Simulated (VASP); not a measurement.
# HfCl6 (Pm-3m) in VASP: notebook

The runs below take HfCl6 through relaxation of cell and atoms, with PBE.

Program: VASP 6.6.1. These are calculated values, not measurements. Logs are shortened: lines on timing, memory, paths and dates and some standing lists are left out, and cuts for length are marked.

### Step 1. The cell of the first run

It takes space group Pm-3m (No. 221, cubic). The conventional cell has a = 5.782 Å, b = 5.782 Å, c = 5.782 Å, α = 90.00°, β = 90.00°, γ = 90.00°. Hf (site symmetry m-3m) has 24 Cl at 4.25 Å and 6 Hf at 5.78 Å within 5.8 Å. Cl (site symmetry 4mm) has 5 Cl at 2.33 to 2.44 Å within 3.1 Å.

The cell was generated, and may not be a known phase.

### Step 2. Relaxation of cell and atoms, PBE

Contents of INCAR:

```
SYSTEM = HfCl6
PREC     = Accurate       ! precision mode
ENCUT    = 600            ! plane-wave cutoff, eV
EDIFF    = 1E-6           ! SCF threshold, eV
ISMEAR   = 0              ! smearing method
SIGMA    = 0.1            ! smearing width, eV
LREAL    = .FALSE.        ! projectors in reciprocal space
LASPH    = .TRUE.         ! aspherical terms in the spheres
NELM     = 80             ! most SCF steps
ALGO     = Normal         ! electronic algorithm
ISIF     = 3              ! what is computed and relaxed
LWAVE    = .FALSE.        ! write WAVECAR
LCHARG   = .FALSE.        ! write CHGCAR
GGA      = PE             ! functional
IBRION   = 2              ! ionic algorithm
NSW      = 90             ! ionic steps
EDIFFG   = -0.04          ! ionic threshold
```

Contents of KPOINTS:

```
regular mesh
0
G
  4 4 4
  0 0 0
```

Contents of POSCAR:

```
HfCl6
1.0
    5.7822516900      0.0000000000      0.0000000000
    0.0000000000      5.7822516900      0.0000000000
    0.0000000000      0.0000000000      5.7822516900
Hf Cl
1 6
Direct
    0.0000000000      0.0000000000      0.0000000000
    0.2016845000      0.5000000000      0.5000000000
    0.5000000000      0.5000000000      0.7983155000
    0.5000000000      0.5000000000      0.2016845000
    0.5000000000      0.2016845000      0.5000000000
    0.5000000000      0.7983155000      0.5000000000
    0.7983155000      0.5000000000      0.5000000000
```

Potentials or basis: VASP PAW PBE potentials, release 64 (Hf_pv, Cl).

On the command line:

```
$ cat potpaw_PBE.64/Hf_pv/POTCAR potpaw_PBE.64/Cl/POTCAR > POTCAR
$ mpirun -np 1 vasp_std > vasp.out
```

OUTCAR:

```text
SYSTEM = HfCl6
   PREC = Accurate
   ENCUT = 600
   EDIFF = 1E-6
   ISMEAR = 0
   LREAL = .FALSE.
   LASPH = .TRUE.
   NELM = 80
   ISIF = 3
   GGA = PE
   IBRION = 2
   NSW = 90
   EDIFFG = -0.04

 ion  position               nearest neighbor table
   1  0.000  0.000  0.000-
   2  0.202  0.500  0.500-   7 2.33   4 2.44   5 2.44   6 2.44   3 2.44
   3  0.500  0.500  0.798-   4 2.33   2 2.44   5 2.44   6 2.44   7 2.44
   4  0.500  0.500  0.202-   3 2.33   2 2.44   5 2.44   6 2.44   7 2.44
   5  0.500  0.202  0.500-   6 2.33   3 2.44   4 2.44   2 2.44   7 2.44
   6  0.500  0.798  0.500-   5 2.33   3 2.44   4 2.44   2 2.44   7 2.44
   7  0.798  0.500  0.500-   2 2.33   3 2.44   4 2.44   5 2.44   6 2.44

  LATTYP: Found a simple cubic cell.
 ALAT       =     5.7822516900

  Lattice vectors:

 A1 = (   5.7822516900,   0.0000000000,   0.0000000000)
 A2 = (   0.0000000000,   5.7822516900,   0.0000000000)
 A3 = (   0.0000000000,   0.0000000000,   5.7822516900)

Analysis of symmetry for initial positions (statically):
=====================================================================
 Subroutine PRICEL returns:
 Original cell was already a primitive cell.

 Routine SETGRP: Setting up the symmetry group for a
 simple cubic supercell.

 Subroutine GETGRP returns: Found 48 space group operations
 (whereof 48 operations were pure point group operations)
 out of a pool of 48 trial point group operations.

The static configuration has the point symmetry O_h .

Analysis of symmetry for dynamics (positions and initial velocities):
=====================================================================
 Subroutine PRICEL returns:
 Original cell was already a primitive cell.

 Routine SETGRP: Setting up the symmetry group for a
 simple cubic supercell.

 Subroutine GETGRP returns: Found 48 space group operations
 (whereof 48 operations were pure point group operations)
 out of a pool of 48 trial point group operations.

The dynamic configuration has the point symmetry O_h .

 Subroutine INISYM returns: Found 48 space group operations
 (whereof 48 operations are pure point group operations),
 and found     1 'primitive' translations

----------------------------------------------------------------------------------------

                                     Primitive cell

  volume of cell :     193.3263

  direct lattice vectors                    reciprocal lattice vectors
     5.782251690  0.000000000  0.000000000     0.172943008  0.000000000  0.000000000
     0.000000000  5.782251690  0.000000000     0.000000000  0.172943008  0.000000000
     0.000000000  0.000000000  5.782251690     0.000000000  0.000000000  0.172943008

  length of vectors
     5.782251690  5.782251690  5.782251690     0.172943008  0.172943008  0.172943008

  position of ions in fractional coordinates (direct lattice)
     0.000000000  0.000000000  0.000000000
     0.201684500  0.500000000  0.500000000
     0.500000000  0.500000000  0.798315500
     0.500000000  0.500000000  0.201684500
     0.500000000  0.201684500  0.500000000
     0.500000000  0.798315500  0.500000000
     0.798315500  0.500000000  0.500000000

  ion indices of the primitive-cell ions
   primitive index   ion index
                 1           1
                 2           2
                 3           3
                 4           4
                 5           5
                 6           6
                 7           7

----------------------------------------------------------------------------------------

 KPOINTS: regular mesh

Automatic generation of k-mesh.
 Grid dimensions read from file:
 generate k-points for:    4    4    4

 Generating k-lattice:

  Cartesian coordinates                     Fractional coordinates (reciprocal lattice)
     0.043235752  0.000000000  0.000000000     0.250000000  0.000000000  0.000000000
     0.000000000  0.043235752  0.000000000     0.000000000  0.250000000  0.000000000
     0.000000000  0.000000000  0.043235752     0.000000000  0.000000000  0.250000000

  Length of vectors
     0.043235752  0.043235752  0.043235752

  Shift w.r.t. Gamma in fractional coordinates (k-lattice)
     0.000000000  0.000000000  0.000000000

 Subroutine IBZKPT returns following result:
 ===========================================

 Found     10 irreducible k-points:

 Following reciprocal coordinates:
            Coordinates               Weight
  0.000000  0.000000  0.000000      1.000000
  0.250000  0.000000  0.000000      6.000000
  0.500000  0.000000  0.000000      3.000000
  0.250000  0.250000  0.000000     12.000000
  0.500000  0.250000  0.000000     12.000000
  0.500000  0.500000  0.000000      3.000000
  0.250000  0.250000  0.250000      8.000000
  0.500000  0.250000  0.250000     12.000000
  0.500000  0.500000  0.250000      6.000000
  0.500000  0.500000  0.500000      1.000000
   k-points           NKPTS =     10   k-points in BZ     NKDIM =     10   number of bands    NBANDS=     31
   number of dos      NEDOS =    301   number of ions     NIONS =      7
   total plane-waves  NPLWV = 110592
   dimension x,y,z NGX =    48 NGY =   48 NGZ =   48
   dimension x,y,z NGXF=    96 NGYF=   96 NGZF=   96
   ions per type =               1   6
   NGX,Y,Z   is equivalent  to a cutoff of  13.80, 13.80, 13.80 a.u.
   NGXF,Y,Z  is equivalent  to a cutoff of  27.60, 27.60, 27.60 a.u.
 SYSTEM =  HfCl6
   PREC   = accura    normal or accurate (medium, high low for compatibility)
   ISTART =      0    job   : 0-new  1-cont  2-samecut
   ICHARG =      2    charge: 1-file 2-atom 10-const
   ISPIN  =      1    spin polarized calculation?
   LNONCOLLINEAR =      F non collinear calculations
   LSORBIT =      F    spin-orbit coupling
   LASPH  =      T    aspherical Exc in radial PAW
   ENCUT  =  600.0 eV  44.10 Ry    6.64 a.u.  11.55 11.55 11.55*2*pi/ulx,y,z
   NELM   =     80;   NELMIN=  2; NELMDL= -5     # of ELM steps
   EDIFF  = 0.1E-05   stopping-criterion for ELM
   LREAL  =      F    real-space projection
   EDIFFG = -.4E-01   stopping-criterion for IOM
   NSW    =     90    number of steps for IOM
   IBRION =      2    ionic relax: 0-MD 1-quasi-New 2-CG
   NFREE  =      1    steps in history (QN), initial steepest desc. (CG)
   ISIF   =      3    stress and relaxation
   ISYM   =      2    0-nonsym 1-usesym 2-fastsym
   POTIM  = 0.5000    time-step for ionic-motion
   TEBEG  =    0.0;   TEEND  =   0.0 temperature during run
   PSTRESS=    0.0 pullay stress
   NELECT =      52.0000    total number of electrons
   NUPDOWN=      -1.0000    fix difference up-down
   EMIN   =  10.00;   EMAX   =-10.00  energy-range for DOS
   EFERMI =   0.00;   METHOD = LEGACY
   ISMEAR =     0;   SIGMA  =   0.10  broadening in eV -4-tet -1-fermi 0-gaus
   EFERMI_NEDOS =   21; number of points for ismear=-14 and -15
   IALGO  =     38    algorithm
   IMIX   =      4    mixing-type and parameters
     AMIX     =   0.40;   BMIX     =  1.00
     AMIX_MAG =   1.60;   BMIX_MAG =  1.00
  volume/ion in A,a.u.               =      27.62       186.38
  Fermi-wavevector in a.u.,A,eV,Ry     =   1.056766  1.996999 15.194374  1.116755
  Thomas-Fermi vector in A             =   2.192014
   LORBIT       =      0    0 simple, 1 ext, 2 COOP (PROOUT), +10 PAW based schemes
   GGA     = PE    functional components
   LHFCALC =     F    Hartree Fock is set to
   AEXX    =    0.0000 exact exchange contribution
   IVDW    =     0    specifies the selected vdW correction
   LEPSILON=     F    determine dielectric tensor
   LRPA    =     F    only Hartree local field effects (RPA)
 conjugate gradient relaxation of ions
 non-spin polarized calculation
 Gauss-broadening in eV      SIGMA  =   0.10
  energy-cutoff  :      600.00
  volume of cell :      193.33
 maximum number of plane-waves:      6488
 NGX is ok and might be reduce to    48

--------------------------------------- Ionic step        1  -------------------------------------------

 number of electron      52.0000006 magnetization

 Free energy of the ion-electron system (eV)
  ---------------------------------------------------
  ext. energy  EPLUGINS =         0.00000000
  ---------------------------------------------------
  free energy    TOTEN  =        -7.68786153 eV

  energy without entropy =       -7.62089508  energy(sigma->0) =       -7.65437830

 E-fermi :   2.4784     XC(G=0):  -8.2602

 val. band max:        2.4636894006   @ k =   0.2500   0.0000   0.0000
 cond. band min:       2.4837960328   @ k =   0.2500   0.0000   0.0000
 fundamental gap:      0.0201066322
 Fermi energy:         2.4784164567

 k-point     1 :       0.0000    0.0000    0.0000
  band No.  band energies     occupation
      1     -31.2857      2.00000
      2     -31.2857      2.00000
      3     -31.2857      2.00000
      4     -16.7179      2.00000
      5     -13.1420      2.00000
      6     -13.1420      2.00000
[... 445 lines left out ...]
  FREE ENERGIE OF THE ION-ELECTRON SYSTEM (eV)
  ---------------------------------------------------
  free  energy   TOTEN  =       -14.3757486829 eV

  energy  without entropy=      -14.2632628826  energy(sigma->0) =      -14.31950578

[... ionic steps 4 to 8 ...]

--------------------------------------- Ionic step        9  -------------------------------------------

 number of electron      52.0000010 magnetization

------------------------ aborting loop because EDIFF is reached ----------------------------------------

  FORCE on cell =-STRESS in cart. coord.  units (eV):
  Direction    XX          YY          ZZ          XY          YZ          ZX
  --------------------------------------------------------------------------------------
  -------------------------------------------------------------------------------------
  Total        0.0840287      0.0840287      0.0840287     -0.0000000      0.0000000     -0.0000000
  in kB        0.3997336      0.3997336      0.3997336     -0.0000000      0.0000000     -0.0000000
  external PRESSURE =       0.3997336 kB  Pullay stress =       0.0000000 kB
[... 67 lines left out ...]
  energy  without entropy=      -14.4177971659  energy(sigma->0) =      -14.47928866

--------------------------------------- Ionic step       11  -------------------------------------------

 number of electron      52.0000017 magnetization

 Free energy of the ion-electron system (eV)
  ---------------------------------------------------
  ext. energy  EPLUGINS =         0.00000000
  ---------------------------------------------------
  free energy    TOTEN  =       -14.55031335 eV

  energy without entropy =      -14.43020363  energy(sigma->0) =      -14.49025849

 E-fermi :  -0.8842     XC(G=0):  -5.9578

 val. band max:       -0.8875398392   @ k =   0.0000   0.0000   0.0000
 cond. band min:      -0.8778990543   @ k =   0.2500   0.0000   0.0000
 fundamental gap:      0.0096407849
 Fermi energy:        -0.8841562083

 k-point     1 :       0.0000    0.0000    0.0000
  band No.  band energies     occupation
      1     -34.4923      2.00000
      2     -34.4923      2.00000
      3     -34.4923      2.00000
      4     -18.1933      2.00000
      5     -18.0070      2.00000
      6     -18.0070      2.00000
[... 363 lines left out ...]
  FREE ENERGIE OF THE ION-ELECTRON SYSTEM (eV)
  ---------------------------------------------------
  free  energy   TOTEN  =       -14.5503133458 eV

  energy  without entropy=      -14.4302036317  energy(sigma->0) =      -14.49025849

 reached required accuracy - stopping structural energy minimisation
```

It took 11 min on 1 thread of Intel Xeon Platinum 8375C at 2.90GHz (Ice Lake), shared host; peak memory 0.36 GiB.

What came out:

```yaml
Free_energy: -14.5503 eV
Relaxed_volume: 49.45 Å³/atom
Relaxed_cell: a = 7.021 Å, b = 7.021 Å, c = 7.021 Å, α = 90.00°, β = 90.00°, γ = 90.00°
Space_group_after_relaxing_to_0.1_Å: Pm-3m (No. 221)
Energy_gained_by_relaxing: 980.4 meV/atom
Ionic_steps: 11
Pressure_after_relaxing: 0.0 GPa
Largest_force_after_relaxing: 0.007 eV/Å
Band_gap_on_the_k_mesh: zero (bands 26 and 27 overlap by 0.04 eV)
```

Forces on the atoms (eV/Å):
```
Hf   0.000  0.000  0.000
Cl   0.007  0.000  0.000
Cl   0.000  0.000 -0.007
Cl   0.000  0.000  0.007
Cl   0.000  0.007  0.000
Cl   0.000 -0.007  0.000
Cl  -0.007  0.000  0.000
```

The path:
| step | energy change (eV) | largest force (eV/Å) | pressure (GPa) | volume (Å³) |
| --- | --- | --- | --- | --- |
| 1 | 0.0000 | 5.1676 | 16.40 | 193.33 |
| 2 | -6.6303 | 0.0519 | 1.66 | 283.67 |
| 3 | -6.6879 | 0.3208 | 1.55 | 291.56 |
| 4 | -6.7037 | 0.9028 | 1.57 | 307.78 |
| 5 | -6.7094 | 0.8086 | 1.55 | 305.14 |
| 6 | -6.8124 | 0.4806 | -0.27 | 328.13 |
| 7 | -6.8348 | 0.1517 | 0.21 | 320.78 |
| 8 | -6.8439 | 0.1272 | 0.16 | 324.74 |
| 9 | -6.8598 | 0.0545 | 0.04 | 336.80 |
| 10 | -6.8529 | 0.0866 | -0.06 | 361.80 |
| 11 | -6.8625 | 0.0070 | -0.01 | 346.15 |

Final structure:
```
Hf Cl
1.0
     7.02135    0.00000    0.00000
     0.00000    7.02135    0.00000
     0.00000    0.00000    7.02135
Hf Cl
1 6
Cartesian
  0.0000 0.0000 0.0000
  1.0490 3.5107 3.5107
  3.5107 3.5107 5.9724
  3.5107 3.5107 1.0490
  3.5107 1.0490 3.5107
  3.5107 5.9724 3.5107
  5.9724 3.5107 3.5107
```

Caveat: the volume moved by over 15 % at a fixed basis, so the end points are rough; the highest band is partly filled, so the run has too few bands; spin-orbit coupling is left out, which moves the levels of the heavy elements.

### Step 3. Relaxation of cell and atoms, PBE

This run uses another cell than the first one, of 48.95 Å³/atom.

Contents of INCAR:

```
SYSTEM = HfCl6
PREC = Accurate
ENCUT = 520
EDIFF = 1E-7
ISMEAR = 0
SIGMA = 0.1
LREAL = .FALSE.
LASPH = .TRUE.
NELM = 300
ALGO = All
ISIF = 3
LWAVE = .FALSE.
LCHARG = .FALSE.
GGA = PE
IBRION = 2
NSW = 100
EDIFFG = -0.01
GGA_COMPAT = .FALSE.
NELMIN = 4
ISEARCH = 1
KPAR = 4
```

Contents of KPOINTS:

```
Automatic mesh
0
G
  6 6 6
  0 0 0
```

Contents of POSCAR:

```
HfCl6
1.0
    6.9977695484      0.0000000000      0.0000000000
    0.0000000000      6.9977695484      0.0000000000
    0.0000000000      0.0000000000      6.9977695484
Hf Cl
1 6
Direct
    0.0000000000      0.0000000000      0.0000000000
    0.1508792180      0.5000000000      0.5000000000
    0.5000000000      0.5000000000      0.8491207820
    0.5000000000      0.5000000000      0.1508792180
    0.5000000000      0.1508792180      0.5000000000
    0.5000000000      0.8491207820      0.5000000000
    0.8491207820      0.5000000000      0.5000000000
```

Potentials or basis: VASP PAW PBE potentials, release 64 (Hf_pv, Cl).

On the command line:

```
$ cat potpaw_PBE.64/Hf_pv/POTCAR potpaw_PBE.64/Cl/POTCAR > POTCAR
$ mpirun -np 4 vasp_std > vasp.out
```

OUTCAR:

```text
SYSTEM = HfCl6
   PREC = Accurate
   ENCUT = 520
   EDIFF = 1E-7
   ISMEAR = 0
   LREAL = .FALSE.
   LASPH = .TRUE.
   NELM = 300
   ISIF = 3
   GGA = PE
   IBRION = 2
   NSW = 100
   EDIFFG = -0.01
   NELMIN = 4

 ion  position               nearest neighbor table
   1  0.000  0.000  0.000-
   2  0.151  0.500  0.500-   7 2.11
   3  0.500  0.500  0.849-   4 2.11
   4  0.500  0.500  0.151-   3 2.11
   5  0.500  0.151  0.500-   6 2.11
   6  0.500  0.849  0.500-   5 2.11
   7  0.849  0.500  0.500-   2 2.11

  LATTYP: Found a simple cubic cell.
 ALAT       =     6.9977695484

  Lattice vectors:

 A1 = (   6.9977695484,   0.0000000000,   0.0000000000)
[... 188 lines left out ...]
  FORCE on cell =-STRESS in cart. coord.  units (eV):
  Direction    XX          YY          ZZ          XY          YZ          ZX
  --------------------------------------------------------------------------------------
  -------------------------------------------------------------------------------------
  Total       -0.2088774     -0.2088774     -0.2088774     -0.0000000      0.0000000     -0.0000000
  in kB       -0.9766145     -0.9766145     -0.9766145     -0.0000000      0.0000000     -0.0000000
  external PRESSURE =      -0.9766145 kB  Pullay stress =       0.0000000 kB
[... 233 lines left out ...]
--------------------------------------- Ionic step        7  -------------------------------------------

 number of electron      52.0000003 magnetization

 Free energy of the ion-electron system (eV)
  ---------------------------------------------------
  ext. energy  EPLUGINS =         0.00000000
  ---------------------------------------------------
  free energy    TOTEN  =       -14.59179486 eV

  energy without entropy =      -14.47100142  energy(sigma->0) =      -14.53139814

 E-fermi :  -0.8539     XC(G=0):  -5.9828

 val. band max:       -0.8577600083   @ k =   0.0000   0.0000   0.0000
 cond. band min:      -0.8527955510   @ k =   0.1667   0.0000   0.0000
 fundamental gap:      0.0049644574
 Fermi energy:        -0.8538589488

 k-point     1 :       0.0000    0.0000    0.0000
  band No.  band energies     occupation
      1     -34.4643      2.00000
      2     -34.4643      2.00000
      3     -34.4643      2.00000
      4     -18.1647      2.00000
      5     -17.9723      2.00000
      6     -17.9723      2.00000
[... 703 lines left out ...]
  FREE ENERGIE OF THE ION-ELECTRON SYSTEM (eV)
  ---------------------------------------------------
  free  energy   TOTEN  =       -14.5917948630 eV

  energy  without entropy=      -14.4710000489  energy(sigma->0) =      -14.53139746

 reached required accuracy - stopping structural energy minimisation
```

CONTCAR:

```text
HfCl6
   1.00000000000000
     7.0041293927240442    0.0000000000000000   -0.0000000000000000
     0.0000000000000000    7.0041293927240442    0.0000000000000000
     0.0000000000000000    0.0000000000000000    7.0041293927240442
  Hf              Cl
     1     6
Direct
     0.0000000000000000    0.0000000000000000    0.0000000000000000
     0.1497880796756332    0.5000000000000000    0.5000000000000000
     0.5000000000000000    0.5000000000000000    0.8502119203243668
     0.5000000000000000    0.5000000000000000    0.1497880796756332
     0.5000000000000000    0.1497880796756332    0.5000000000000000
     0.5000000000000000    0.8502119203243668    0.5000000000000000
     0.8502119203243668    0.5000000000000000    0.5000000000000000

  0.00000000E+00  0.00000000E+00  0.00000000E+00
  0.00000000E+00  0.00000000E+00  0.00000000E+00
  0.00000000E+00  0.00000000E+00  0.00000000E+00
  0.00000000E+00  0.00000000E+00  0.00000000E+00
  0.00000000E+00  0.00000000E+00  0.00000000E+00
  0.00000000E+00  0.00000000E+00  0.00000000E+00
  0.00000000E+00  0.00000000E+00  0.00000000E+00
```

Run time: 37 min. Hardware: 4 MPI ranks of AMD EPYC 7R13 (Zen 3), shared host; peak memory 0.63 GiB.

What came out:

```
Free energy                           : -14.5918 eV
Relaxed volume                        : 49.09 Å³/atom
Relaxed cell                          : a = 7.004 Å, b = 7.004 Å, c = 7.004 Å, α = 90.00°, β = 90.00°, γ = 90.00°
Space group after relaxing (to 0.1 Å) : Pm-3m (No. 221)
Energy gained by relaxing             : 0.4 meV/atom
Ionic steps                           : 7
Pressure after relaxing               : 0.0 GPa
Band gap on the k mesh                : zero (bands 26 and 27 overlap by 0.03 eV)
```

The path:
```csv
step,energy change (eV),largest force (eV/Å),pressure (GPa),volume (Å³)
1,0.0000,0.1226,-0.10,342.67
2,-0.0024,0.0184,0.07,341.19
3,-0.0025,0.0040,0.05,341.42
4,-0.0025,0.0118,0.04,341.48
5,-0.0025,0.0101,0.04,341.46
6,-0.0027,0.0057,0.04,342.01
7,-0.0031,0.0019,0.03,343.61
```

Final structure:
```
Hf Cl
1.0
     7.00413    0.00000    0.00000
     0.00000    7.00413    0.00000
     0.00000    0.00000    7.00413
Hf Cl
1 6
Direct
  0.00000 0.00000 0.00000
  0.14979 0.50000 0.50000
  0.50000 0.50000 0.85021
  0.50000 0.50000 0.14979
  0.50000 0.14979 0.50000
  0.50000 0.85021 0.50000
  0.85021 0.50000 0.50000
```

Caveat: spin-orbit coupling is left out, which moves the levels of the heavy elements.
